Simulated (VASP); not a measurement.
A run of VASP 6.6.1:

The input POSCAR:

```
AlN
1.0
    3.1044682593      0.0000000000      0.0000000000
   -1.5522341297      2.6885483778      0.0000000000
    0.0000000000      0.0000000000     28.0000000000
Al N
1 1
Direct
    0.3333333333      0.6666666667      0.4999988647
    0.6666666667      0.3333333333      0.5000011353
```

INCAR.step1

```
PREC     = Accurate       # precision mode
ENCUT    = 580            # plane-wave cutoff, eV
ISMEAR   = 0              # smearing method
SIGMA    = 0.02           # smearing width, eV
LREAL    = F              # projectors in reciprocal space
LASPH    = T              # aspherical terms in the spheres
NELM     = 120            # most SCF steps
LDIPOL   = T            
IDIPOL   = 3            
DIPOL    = 0.5 0.5 0.500
NBANDS   = 11             # bands
GGA      = PE             # functional
ALGO     = Normal         # electronic algorithm
EDIFF    = 1E-5           # SCF threshold, eV
LWAVE    = T              # write WAVECAR
LCHARG   = F              # write CHGCAR
GGA_COMPAT= F            
NELMDL   = -8
```

INCAR.step2

```
PREC     = Accurate       # precision mode
ENCUT    = 580            # plane-wave cutoff, eV
EDIFF    = 1E-6           # SCF threshold, eV
ISMEAR   = 0              # smearing method
SIGMA    = 0.02           # smearing width, eV
LREAL    = F              # projectors in reciprocal space
LASPH    = T              # aspherical terms in the spheres
NELM     = 120            # most SCF steps
ALGO     = Normal         # electronic algorithm
ISIF     = 2              # what is computed and relaxed
LWAVE    = F              # write WAVECAR
LCHARG   = F              # write CHGCAR
LDIPOL   = T            
IDIPOL   = 3            
DIPOL    = 0.5 0.5 0.500
METAGGA  = R2SCAN         # meta-GGA
LMIXTAU  = T            
NBANDS   = 11             # bands
ISTART   = 1            
GGA_COMPAT= F
```

The input KPOINTS:

```
Automatic mesh
0
Gamma
  9 9 1
```

Potentials or basis: VASP PAW PBE potentials, release 64 (Al, N).

Run with:

```console
$ cat potpaw_PBE.64/Al/POTCAR potpaw_PBE.64/N/POTCAR > POTCAR
$ cp INCAR.step1 INCAR
$ mpirun -np 1 vasp_std > vasp.out
$ cp INCAR.step2 INCAR
$ mpirun -np 1 vasp_std > vasp.out
```

Hardware: 1 thread of AMD EPYC 9R14 (Zen 4), on a shared host.

Task: Estimate the wall time of this run.

Result: It took 2.5 min on 1 thread of AMD EPYC 9R14 (Zen 4), on a shared host, peak memory 0.37 GiB. Counts: k points 12.
